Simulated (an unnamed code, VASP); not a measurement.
## Two plane-wave programs on Be4TeSe3

```xyz
16
Lattice="-0.0002 -0.0003 -6.1504 -0.0006 -6.4571 -0.0003 -7.5131 -0.0005 0.0000" Properties=species:S:1:pos:R:3 pbc="T T T"
Be   -3.7567   -1.2134   -3.8906
Be   -1.9708   -2.2107   -0.8115
Be   -5.5408   -2.2107   -0.8112
Be   -7.5136   -1.0396   -3.7182
Be   -3.7573   -5.4183   -0.6435
Be   -5.7290   -4.2472   -3.8865
Be   -7.5143   -5.2447   -0.8156
Be   -1.7858   -4.2469   -3.8865
Te    0.0005   -1.0667   -6.1480
Te   -3.7574   -5.3912   -3.0734
Se   -3.7561   -1.1286   -6.1503
Se   -1.8694   -2.1594   -3.0739
Se   -5.6443   -2.1593   -3.0736
Se   -5.6271   -4.2987   -6.1491
Se   -7.5141   -5.3299   -3.0748
Se   -1.8887   -4.2985   -6.1491
```

Change from the starting cell: cell x1, atoms moved at random (sigma 0.1 Å) and cell strained at random (1.5 %), then relaxed without symmetry.

Alike in both runs: functional PBE; k mesh 2 × 2 × 2; occupations gaussian, width 0.1 eV; no spin polarisation.

The unnamed code relaxed the structure, and its values are those at the end. VASP's run is a single point on that final structure, the one shown.

|  | VASP | unnamed code |
| --- | --- | --- |
| version | VASP 6.6.1 | unnamed code |
| potentials or method | VASP PAW PBE potentials, release 64 (Be, Te, Se) | scalar-relativistic, plane waves, PAW |
| plane-wave cutoff (eV) | 520 | 420 |
| valence electrons in the cell | 64 | 144 |

```csv
,VASP,unnamed code,unnamed code less VASP
gap on the k mesh at the Fermi level (eV),2.86,2.87,+0.012
least direct gap on the mesh (eV),2.86,2.87,+0.012
pressure (GPa),0.2,0.0,-0.14
rms of the force components (eV/Å),0.004,0.002,-0.0020
```

The functional is the same, so the differences come from potentials, cutoffs and numerics. VASP's potentials hold 64 valence electrons a cell and the unnamed code's 144, so a difference there can come from the potentials and not from the codes.

The k mesh is coarse, so the values compare programs but aren't converged. Neither program's run includes spin-orbit coupling.

Run times:

|  | unnamed code | VASP |
| --- | --- | --- |
| wall time | 58 s | not given |
| run on | 1 thread | 1 core |
| processor | Intel Xeon Platinum 8488C (Sapphire Rapids) | AMD EPYC 7R13 (Zen 3) |
| launch command | `dft run input.yaml --threads 1 --pin off --max-ram 2560MiB --backend cpu --events-out ev --progress --plain --runs-dir out` | `mpirun -np 1 vasp_std > vasp.out` |

Each run was timed once on a shared host, so it is rough. The unnamed code's time covers its whole relaxation, of 5 steps. The unnamed code was a development build.
